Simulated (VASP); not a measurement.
# SmH3 in VASP: notebook

The runs below take SmH3 through single point, relaxation of cell and atoms, with PBE.

Program: VASP 6.6.1. These are calculated values, not measurements. Logs are shortened: lines on timing, memory, paths and dates and some standing lists are left out, and cuts for length are marked.

### 1 The cell of the first run

It takes space group Pm-3m (No. 221, cubic). Conventional cell: a = 3.402 Å, b = 3.402 Å, c = 3.402 Å, α = 90.00°, β = 90.00°, γ = 90.00°. Within 3.2 Å of Sm (site symmetry m-3m) lie 12 H at 2.41 Å. Within 3.2 Å of H (site symmetry 4/mmm) lie 4 Sm at 2.41 Å and 8 H at 2.41 Å.

The cell was generated, and may not be a known phase.

### 2 Single point, PBE

Contents of INCAR:

```
SYSTEM = SmH3
PREC = Accurate ; ENCUT = 500
EDIFF = 1E-6 ; ISMEAR = 0
SIGMA = 0.1 ; LREAL = .FALSE.
LASPH = .TRUE. ; NELM = 200
ALGO = Normal ; ISIF = 2
LWAVE = .FALSE. ; LCHARG = .FALSE.
GGA = PE ; NBANDS = 15
GGA_COMPAT = .FALSE. ; LMAXMIX = 6
```

Contents of KPOINTS:

```
regular mesh
0
G
  6 6 6
  0 0 0
```

Contents of POSCAR:

```
SmH3
1.0
    3.4024630837      0.0000000000      0.0000000000
    0.0000000000      3.4024630837      0.0000000000
    0.0000000000      0.0000000000      3.4024630837
Sm H
1 3
Direct
    0.0000000000      0.0000000000      0.0000000000
    0.5000000000      0.5000000000      0.0000000000
    0.5000000000      0.0000000000      0.5000000000
    0.0000000000      0.5000000000      0.5000000000
```

Potentials or basis: VASP PAW PBE potentials, release 64 (Sm_3, H), 4f in core.

The run is started by

```console
$ cat potpaw_PBE.64/Sm_3/POTCAR potpaw_PBE.64/H/POTCAR > POTCAR
$ mpirun -np 1 vasp_std > vasp.out
```

OUTCAR:

```text
SYSTEM = SmH3
   PREC = Accurate
   ENCUT = 500
   EDIFF = 1E-6
   ISMEAR = 0
   LREAL = .FALSE.
   LASPH = .TRUE.
   NELM = 200
   ISIF = 2
   GGA = PE

 ion  position               nearest neighbor table
   1  0.000  0.000  0.000-
   2  0.500  0.500  0.000-
   3  0.500  0.000  0.500-
   4  0.000  0.500  0.500-

  LATTYP: Found a simple cubic cell.
 ALAT       =     3.4024630837

  Lattice vectors:

 A1 = (   3.4024630837,   0.0000000000,   0.0000000000)
 A2 = (   0.0000000000,   3.4024630837,   0.0000000000)
 A3 = (   0.0000000000,   0.0000000000,   3.4024630837)

Analysis of symmetry for initial positions (statically):
=====================================================================
 Subroutine PRICEL returns:
 Original cell was already a primitive cell.

 Routine SETGRP: Setting up the symmetry group for a
 simple cubic supercell.

 Subroutine GETGRP returns: Found 48 space group operations
 (whereof 48 operations were pure point group operations)
 out of a pool of 48 trial point group operations.

The static configuration has the point symmetry O_h .

Analysis of symmetry for dynamics (positions and initial velocities):
=====================================================================
 Subroutine PRICEL returns:
 Original cell was already a primitive cell.

 Routine SETGRP: Setting up the symmetry group for a
 simple cubic supercell.

 Subroutine GETGRP returns: Found 48 space group operations
 (whereof 48 operations were pure point group operations)
 out of a pool of 48 trial point group operations.

The dynamic configuration has the point symmetry O_h .

 Subroutine INISYM returns: Found 48 space group operations
 (whereof 48 operations are pure point group operations),
 and found     1 'primitive' translations

----------------------------------------------------------------------------------------

                                     Primitive cell

  volume of cell :      39.3895

  direct lattice vectors                    reciprocal lattice vectors
     3.402463084  0.000000000  0.000000000     0.293904732  0.000000000  0.000000000
     0.000000000  3.402463084  0.000000000     0.000000000  0.293904732  0.000000000
     0.000000000  0.000000000  3.402463084     0.000000000  0.000000000  0.293904732

  length of vectors
     3.402463084  3.402463084  3.402463084     0.293904732  0.293904732  0.293904732

  position of ions in fractional coordinates (direct lattice)
     0.000000000  0.000000000  0.000000000
     0.500000000  0.500000000  0.000000000
     0.500000000  0.000000000  0.500000000
     0.000000000  0.500000000  0.500000000

  ion indices of the primitive-cell ions
   primitive index   ion index
                 1           1
                 2           2
                 3           3
                 4           4

----------------------------------------------------------------------------------------

 KPOINTS: regular mesh

Automatic generation of k-mesh.
 Grid dimensions read from file:
 generate k-points for:    6    6    6

 Generating k-lattice:

  Cartesian coordinates                     Fractional coordinates (reciprocal lattice)
     0.048984122  0.000000000  0.000000000     0.166666667  0.000000000  0.000000000
     0.000000000  0.048984122  0.000000000     0.000000000  0.166666667  0.000000000
     0.000000000  0.000000000  0.048984122     0.000000000  0.000000000  0.166666667

  Length of vectors
     0.048984122  0.048984122  0.048984122

  Shift w.r.t. Gamma in fractional coordinates (k-lattice)
     0.000000000  0.000000000  0.000000000

 Subroutine IBZKPT returns following result:
 ===========================================

 Found     20 irreducible k-points:

 Following reciprocal coordinates:
            Coordinates               Weight
  0.000000  0.000000  0.000000      1.000000
  0.166667  0.000000  0.000000      6.000000
  0.333333  0.000000  0.000000      6.000000
  0.500000  0.000000  0.000000      3.000000
  0.166667  0.166667  0.000000     12.000000
  0.333333  0.166667  0.000000     24.000000
[... 12 lines left out ...]
  0.500000  0.500000  0.333333      6.000000
  0.500000  0.500000  0.500000      1.000000
   k-points           NKPTS =     20   k-points in BZ     NKDIM =     20   number of bands    NBANDS=     15
   number of dos      NEDOS =    301   number of ions     NIONS =      4
   total plane-waves  NPLWV =  21952
   dimension x,y,z NGX =    28 NGY =   28 NGZ =   28
   dimension x,y,z NGXF=    56 NGYF=   56 NGZF=   56
   ions per type =               1   3
   NGX,Y,Z   is equivalent  to a cutoff of  13.68, 13.68, 13.68 a.u.
   NGXF,Y,Z  is equivalent  to a cutoff of  27.36, 27.36, 27.36 a.u.
 SYSTEM =  SmH3
   PREC   = accura    normal or accurate (medium, high low for compatibility)
   ISTART =      0    job   : 0-new  1-cont  2-samecut
   ICHARG =      2    charge: 1-file 2-atom 10-const
   ISPIN  =      1    spin polarized calculation?
   LNONCOLLINEAR =      F non collinear calculations
   LSORBIT =      F    spin-orbit coupling
   LASPH  =      T    aspherical Exc in radial PAW
   ENCUT  =  500.0 eV  36.75 Ry    6.06 a.u.   6.20  6.20  6.20*2*pi/ulx,y,z
   NELM   =    200;   NELMIN=  2; NELMDL= -5     # of ELM steps
   EDIFF  = 0.1E-05   stopping-criterion for ELM
   LREAL  =      F    real-space projection
   EDIFFG = 0.1E-04   stopping-criterion for IOM
   NSW    =      0    number of steps for IOM
   IBRION =     -1    ionic relax: 0-MD 1-quasi-New 2-CG
   NFREE  =      0    steps in history (QN), initial steepest desc. (CG)
   ISIF   =      2    stress and relaxation
   ISYM   =      2    0-nonsym 1-usesym 2-fastsym
   POTIM  = 0.5000    time-step for ionic-motion
   TEBEG  =    0.0;   TEEND  =   0.0 temperature during run
   PSTRESS=    0.0 pullay stress
   NELECT =      14.0000    total number of electrons
   NUPDOWN=      -1.0000    fix difference up-down
   EMIN   =  10.00;   EMAX   =-10.00  energy-range for DOS
   EFERMI =   0.00;   METHOD = LEGACY
   ISMEAR =     0;   SIGMA  =   0.10  broadening in eV -4-tet -1-fermi 0-gaus
   EFERMI_NEDOS =   21; number of points for ismear=-14 and -15
   IALGO  =     38    algorithm
   IMIX   =      4    mixing-type and parameters
     AMIX     =   0.40;   BMIX     =  1.00
     AMIX_MAG =   1.60;   BMIX_MAG =  1.00
  volume/ion in A,a.u.               =       9.85        66.45
  Fermi-wavevector in a.u.,A,eV,Ry     =   1.159642  2.191406 18.296714  1.344771
  Thomas-Fermi vector in A             =   2.296233
   LORBIT       =      0    0 simple, 1 ext, 2 COOP (PROOUT), +10 PAW based schemes
   GGA     = PE    functional components
   LHFCALC =     F    Hartree Fock is set to
   AEXX    =    0.0000 exact exchange contribution
   IVDW    =     0    specifies the selected vdW correction
   LEPSILON=     F    determine dielectric tensor
   LRPA    =     F    only Hartree local field effects (RPA)
 non-spin polarized calculation
 Gauss-broadening in eV      SIGMA  =   0.10
  energy-cutoff  :      500.00
  volume of cell :       39.39
 maximum number of plane-waves:      1021
 NGX is ok and might be reduce to    28
   NGX = 13   NGY = 13   NGZ = 13

 number of electron      14.0000000 magnetization

 Free energy of the ion-electron system (eV)
  ---------------------------------------------------
  ext. energy  EPLUGINS =         0.00000000
  ---------------------------------------------------
  free energy    TOTEN  =       -16.29122878 eV

  energy without entropy =      -16.28982803  energy(sigma->0) =      -16.29052840

 E-fermi :   2.5838     XC(G=0): -10.2512

 val. band max:        2.5454799722   @ k =   0.5000   0.5000   0.0000
 cond. band min:       2.6246660713   @ k =   0.5000   0.0000   0.0000
 fundamental gap:      0.0791860991
 Fermi energy:         2.5838353908

 k-point     1 :       0.0000    0.0000    0.0000
  band No.  band energies     occupation
      1     -38.4047      2.00000
      2     -17.4258      2.00000
      3     -17.4258      2.00000
      4     -17.4258      2.00000
      5      -5.1745      2.00000
      6      -0.2820      2.00000
      7      -0.2820      2.00000
      8       8.1602      0.00000
      9       8.1602      0.00000
     10       8.1602      0.00000
     11       8.5115      0.00000
     12       8.5115      0.00000
     13      11.2739      0.00000
     14      11.2739      0.00000
     15      11.2739      0.00000

 k-point     2 :       0.1667    0.0000    0.0000
  band No.  band energies     occupation
      1     -38.3870      2.00000
      2     -17.6848      2.00000
      3     -17.4047      2.00000
      4     -17.4047      2.00000
      5      -4.6760      2.00000
      6      -0.1735      2.00000
      7       0.0545      2.00000
      8       6.9473      0.00000
      9       6.9473      0.00000
     10       7.2045      0.00000
     11       8.1402      0.00000
     12       8.2374      0.00000
     13      11.0847      0.00000
     14      12.5822      0.00000
     15      12.5822      0.00000

 k-point     3 :       0.3333    0.0000    0.0000
  band No.  band energies     occupation
      1     -38.3515      2.00000
      2     -18.1616      2.00000
      3     -17.3622      2.00000
      4     -17.3622      2.00000
      5      -3.4701      2.00000
      6      -0.5514      2.00000
      7       1.0542      2.00000
      8       4.8447      0.00000
      9       5.5459      0.00000
     10       5.5459      0.00000
     11       8.3988      0.00000
     12       8.6953      0.00000
     13      11.4140      0.00000
     14      14.2386      0.00000
     15      14.2386      0.00000

 k-point     4 :       0.5000    0.0000    0.0000
  band No.  band energies     occupation
      1     -38.3336      2.00000
      2     -18.3829      2.00000
      3     -17.3408      2.00000
      4     -17.3408      2.00000
      5      -2.2839      2.00000
      6      -1.5291      2.00000
      7       2.6247      0.56365
      8       2.7436      0.02388
      9       5.0255      0.00000
     10       5.0255      0.00000
     11       8.4833      0.00000
     12       9.9787      0.00000
     13      12.3042      0.00000
     14      14.2528      0.00000
     15      15.0492      0.00000
[... 235 lines left out ...]
 k-point    18 :       0.5000    0.3333    0.3333
  band No.  band energies     occupation
      1     -38.2337      2.00000
      2     -18.1310      2.00000
      3     -17.9159      2.00000
      4     -17.8814      2.00000
      5      -1.9233      2.00000
      6      -1.1885      2.00000
      7      -1.0780      2.00000
      8       6.2780      0.00000
      9       6.2821      0.00000
     10       7.9131      0.00000
     11       8.8884      0.00000
     12      10.4883      0.00000
     13      10.9673      0.00000
     14      12.5076      0.00000
     15      14.2847      0.00000

 k-point    19 :       0.5000    0.5000    0.3333
  band No.  band energies     occupation
      1     -38.2172      2.00000
      2     -18.0891      2.00000
      3     -18.0891      2.00000
      4     -17.8622      2.00000
      5      -2.0379      2.00000
      6      -1.3674      2.00000
      7      -1.3674      2.00000
      8       6.4610      0.00000
      9       7.7677      0.00000
     10       8.7663      0.00000
     11       8.7663      0.00000
     12      10.1366      0.00000
     13      12.1046      0.00000
     14      12.5203      0.00000
     15      13.0420      0.00000

 k-point    20 :       0.5000    0.5000    0.5000
  band No.  band energies     occupation
      1     -38.2009      2.00000
      2     -18.0483      2.00000
      3     -18.0483      2.00000
      4     -18.0483      2.00000
      5      -1.8246      2.00000
      6      -1.8246      2.00000
      7      -1.8246      2.00000
      8       6.8888      0.00000
      9      10.0733      0.00000
     10      10.0733      0.00000
     11      10.0733      0.00000
     12      10.2117      0.00000
     13      10.2117      0.00000
     14      12.1505      0.00000
     15      12.1505      0.00000

------------------------ aborting loop because EDIFF is reached ----------------------------------------

  FORCE on cell =-STRESS in cart. coord.  units (eV):
  Direction    XX          YY          ZZ          XY          YZ          ZX
  --------------------------------------------------------------------------------------
  -------------------------------------------------------------------------------------
  Total        0.0340046      0.0340046      0.0340046      0.0000000     -0.0000000     -0.0000000
  in kB        1.3831467      1.3831467      1.3831467      0.0000000     -0.0000000     -0.0000000
  external PRESSURE =       1.3831467 kB  Pullay stress =       0.0000000 kB

 VOLUME and BASIS-vectors are now :
 -----------------------------------------------------------------------------
  energy-cutoff  :      500.00
  volume of cell :       39.39
      direct lattice vectors                 reciprocal lattice vectors
     3.402463084  0.000000000  0.000000000     0.293904732  0.000000000  0.000000000
     0.000000000  3.402463084  0.000000000     0.000000000  0.293904732  0.000000000
     0.000000000  0.000000000  3.402463084     0.000000000  0.000000000  0.293904732

 POSITION                                       TOTAL-FORCE (eV/Angst)
 -----------------------------------------------------------------------------------
      0.00000      0.00000      0.00000         0.000000      0.000000      0.000000
      1.70123      1.70123      0.00000         0.000000      0.000000      0.000000
      1.70123      0.00000      1.70123         0.000000      0.000000      0.000000
      0.00000      1.70123      1.70123         0.000000      0.000000      0.000000
 -----------------------------------------------------------------------------------
    total drift:                                0.000000      0.000000     -0.000000

  FREE ENERGIE OF THE ION-ELECTRON SYSTEM (eV)
  ---------------------------------------------------
  free  energy   TOTEN  =       -16.2912287753 eV

  energy  without entropy=      -16.2898280332  energy(sigma->0) =      -16.29052840
```

It took 7.7 s on 1 thread of AMD EPYC 9R45 (Zen 5), shared host; peak memory 0.13 GiB.

Results:

| Quantity | Value |
| --- | --- |
| Free energy | -16.2912 eV |
| Pressure | 0.1 GPa |
| Band gap on the k mesh | zero (bands 7 and 8 overlap by 0.08 eV) |

Caveat: spin-orbit coupling is left out, which moves the levels of the heavy elements; the 4f electrons are frozen in the core, so they carry no moment and show no levels.

(Part 1 of 2 ends here.)

The gap in the log of VASP goes by the Fermi energy; the results here count the filled bands.